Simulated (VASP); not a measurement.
Write the native input for VASP 6.6.1 that does the following.

* Task: relaxation of cell and atoms
* Functional: LDA
* Potentials or basis: VASP PAW LDA potentials, release 64 (Co)
* Cutoff: 600 eV
* k mesh: 14 × 14 × 14
* Occupations: fermi-dirac, width 0.05 eV
* Spin: collinear spin, ferromagnetic start
* Starting moments: [1.7] μB
* Dipole correction: no
* Further INCAR settings: ALGO = Normal; EDIFF = 1e-07; IBRION = 2; EDIFFG = -0.01; NSW = 80; ISIF = 3

The structure of Co lies in POSCAR:

```
Co
1.0
    2.2868488050      0.0000000000      0.0000000000
    0.0000000000      2.2868488050      0.0000000000
    0.0000000000      0.0000000000      2.2868488050
Co
1
Direct
    0.0000000000      0.0000000000      0.0000000000
```

This isn't the form of Co at room conditions, which is hcp.

The input as run:

INCAR

```
PREC = Accurate ; ENCUT = 600
EDIFF = 1E-7 ; ISMEAR = -1
SIGMA = 0.05 ; LREAL = F
LASPH = T ; NELM = 200
ALGO = Normal ; ISIF = 3
LWAVE = F ; LCHARG = F
ISPIN = 2 ; MAGMOM = 1.7
LORBIT = 11 ; LMAXMIX = 4
IBRION = 2 ; NSW = 80
EDIFFG = -0.01 ; GGA_COMPAT = F
NELMIN = 4
```

KPOINTS

```
Automatic mesh
0
Gamma
  14 14 14
```

Potentials or basis: VASP PAW LDA potentials, release 64 (Co).

Run with:

```sh
$ cat potpaw_LDA.64/Co/POTCAR > POTCAR
$ mpirun -np 1 vasp_std > vasp.out
```

It gave:

```json
{
  "Relaxed volume": "11.39 Å³/atom",
  "Relaxed cell": "a = 2.250 Å, b = 2.250 Å, c = 2.250 Å, α = 90.00°, β = 90.00°, γ = 90.00°",
  "Space group after relaxing (to 0.1 Å)": "Pm-3m (No. 221)",
  "Energy gained by relaxing": "16.5 meV/atom",
  "Ionic steps": "3",
  "Pressure after relaxing": "-0.1 GPa",
  "Net moment": "1.48 μB per cell",
  "Site moments": "Co +1.47 μB",
  "Valence electrons inside the program's atomic spheres": "Co 8.38"
}
```

Wall time 110 s on 1 thread of Intel Xeon 8259CL, on a shared host, peak memory 0.11 GiB.
